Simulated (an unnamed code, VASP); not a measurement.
B5As4 in VASP and in the unnamed code

Contents of INCAR:

```
SYSTEM = B5As4
ALGO = Normal
DIPOL = 0.5 0.5 0.500
EDIFF = 1E-7
ENCUT = 520
GGA = PS
IDIPOL = 3
ISIF = 2
ISMEAR = 0
LASPH = .TRUE.
LCHARG = .TRUE.
LDIPOL = .TRUE.
LELF = .TRUE.
LREAL = .FALSE.
LVACPOTAV = .TRUE.
LVHAR = .TRUE.
LWAVE = .FALSE.
NBANDS = 28
NELM = 60
PREC = Accurate
SIGMA = 0.05
```

KPOINTS

```
k-points
0
G
  12 12 1
  0 0 0
```

POSCAR

```
B5As4
1.0
    3.3713973180      0.0000000000      0.0000000000
    0.0000000000      3.3713973180      0.0000000000
    0.0000000000      0.0000000000     24.5357516225
B As
5 4
Direct
    0.5000000000      0.5000000000      0.3056763907
    0.0000000000      0.0000000000      0.4028381954
    0.5000000000      0.5000000000      0.5000000000
    0.0000000000      0.0000000000      0.5971618046
    0.5000000000      0.5000000000      0.6943236093
    0.5000000000      0.0000000000      0.3542572931
    0.0000000000      0.5000000000      0.4514190977
    0.5000000000      0.0000000000      0.5485809023
    0.0000000000      0.5000000000      0.6457427069
```

Input for the unnamed code:

```yaml
crystal:
  lattice:
    - [3.371397318, 0.0, 0.0]
    - [0.0, 3.371397318, 0.0]
    - [0.0, 0.0, 24.5357516225]
  atoms:
    - { symbol: B, position: [0.5, 0.5, 0.3056763907] }
    - { symbol: As, position: [0.5, 0.0, 0.3542572931] }
    - { symbol: B, position: [0.0, 0.0, 0.4028381954] }
    - { symbol: As, position: [0.0, 0.5, 0.4514190977] }
    - { symbol: B, position: [0.5, 0.5, 0.5] }
    - { symbol: As, position: [0.5, 0.0, 0.5485809023] }
    - { symbol: B, position: [0.0, 0.0, 0.5971618046] }
    - { symbol: As, position: [0.0, 0.5, 0.6457427069] }
    - { symbol: B, position: [0.5, 0.5, 0.6943236093] }
basis:
  ecutwfc: 420
kpoints:
  mp_grid: { grid: [12, 12, 1] }
hamiltonian:
  xc: pbesol
scf:
  occupations: { method: gaussian, width: 0.05 }
output:
  forces: true
  stress: true
  eigenvalues: true
efield:
  axis: 3
  dipole_correction: true
  ramp_width: 0.04
```

Alike in both runs: task single point; functional PBEsol; k mesh 12 × 12 × 1; occupations gaussian, width 0.05 eV; no spin polarisation.

|  | VASP | unnamed code |
| --- | --- | --- |
| version | VASP 6.6.1 | unnamed code |
| potentials or method | VASP PAW PBE potentials, release 64 (B, As) | scalar-relativistic, plane waves, PAW |
| plane-wave cutoff (eV) | 520 | 420 |
| valence electrons in the cell | 35 | 75 |

```tsv
	VASP	unnamed code	unnamed code less VASP
gap on the k mesh at the Fermi level (eV)	none	none	-
rms of the force components (eV/Å)	0.509	0.516	+0.0070
work function, face that differs most (eV)	5.82	5.83	+0.003
```

VASP's potentials were made for PBE, not for PBEsol. A gap of «none» marks a metal or a gap that the smearing closes. With one functional, cell and mesh, what is left measures potentials, basis and numerics. VASP's potentials hold 35 valence electrons a cell and the unnamed code's 75, so a difference there can come from the potentials and not from the codes.

Time and hardware:

|  | VASP | unnamed code |
| --- | --- | --- |
| wall time | not given | 114 s |
| run on | 1 core | 1 thread |
| processor | Intel Xeon 6975P-C (Granite Rapids) | Intel Xeon at 2.5 GHz (Skylake/Cascade Lake) |
| launch command | `mpirun -np 1 vasp_std > vasp.out` | `dft run input.yaml --threads 1 --pin off --max-ram 2560MiB --backend cpu --events-out ev --progress --plain --runs-dir out` |

Each time is that of a single run on a host shared with other jobs, which can slow it. A run may also have computed things that aren't shown. The unnamed code was a development build. These times show the scale of the cost.
